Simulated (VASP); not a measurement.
A run of VASP 6.6.1:

The input INCAR:

```
PREC = Accurate
ENCUT = 520
EDIFF = 1E-7
ISMEAR = 0
SIGMA = 0.1
LREAL = False
LASPH = True
NELM = 80
ALGO = Normal
ISIF = 2
LWAVE = False
LCHARG = False
GGA = PE
NBANDS = 34
```

File KPOINTS:

```
regular mesh
0
Gamma
  6 6 6
```

Contents of POSCAR:

```
Y4I
1.0
   -2.5203669500      2.5203669500      4.8013727400
    2.5203669500     -2.5203669500      4.8013727400
    2.5203669500      2.5203669500     -4.8013727400
Y I
4 1
Direct
    0.7556089200      0.7556089200      0.0000000000
    0.5000000000      0.0000000000      0.5000000000
    0.0000000000      0.5000000000      0.5000000000
    0.2443910800      0.2443910800      0.0000000000
    0.0000000000      0.0000000000      0.0000000000
```

Potentials or basis: VASP PAW PBE potentials, release 64 (Y_sv, I).

Launch:

```sh
$ cat potpaw_PBE.64/Y_sv/POTCAR potpaw_PBE.64/I/POTCAR > POTCAR
$ mpirun -np 1 vasp_std > vasp.out
```

Hardware: 1 thread of Intel(R) Xeon(R) Platinum 8488C (Sapphire Rapids) (shared host).

Estimate the wall time of this run.

It took 3.3 min on 1 thread of Intel(R) Xeon(R) Platinum 8488C (Sapphire Rapids) (shared host), peak memory 0.39 GiB. Counts: scf iterations 15, k points 30.
